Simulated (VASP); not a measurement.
A run of VASP 6.6.1 is set up as follows.

INCAR

```
PREC = Accurate
ENCUT = 600
EDIFF = 1E-6
ISMEAR = 0
SIGMA = 0.05
LREAL = False
LASPH = True
NELM = 120
ALGO = Normal
ISIF = 2
LWAVE = False
LCHARG = False
GGA = CA
NBANDS = 20
GGA_COMPAT = False
```

The input KPOINTS:

```
regular mesh
0
Gamma
  12 12 4
```

The input POSCAR:

```
Al2O3
1.0
    2.9629330055     -0.0000020460      0.0012514395
   -1.4814682747      2.5659034019      0.0004562784
    0.0031067434      0.0031016401      7.3535260661
Al O
2 3
Direct
    0.0009751973      0.0007175900      0.2744257538
   -0.0012876648     -0.0011360928      0.7255704192
    0.3345697315      0.6675867076      0.1951968811
    0.6651468517      0.3320328159      0.8048075411
    0.0005958842      0.0007989792      0.4999994048
```

Potentials or basis: VASP PAW LDA potentials, release 64 (Al, O).

Launch:

```bash
$ cat potpaw_LDA.64/Al/POTCAR potpaw_LDA.64/O/POTCAR > POTCAR
$ mpirun -np 1 vasp_std > vasp.out
```

(1) Estimate the band gap on the k mesh.

(2) Estimate the pressure.

(3) Estimate the largest force.

Results:

(1) 2.49 eV, direct.

(2) 0.7 GPa.

(3) 0.144 eV/Å.

Caveat: the cell differs from its parent crystal (all atoms moved at random, sigma 0.05 Å a component, then relaxed in part).

Cost: the LDA single point behind this (5 atoms in its input) took 7 min on one MPI rank of Intel Xeon 8259CL. The host was shared with other jobs, which can slow a run.
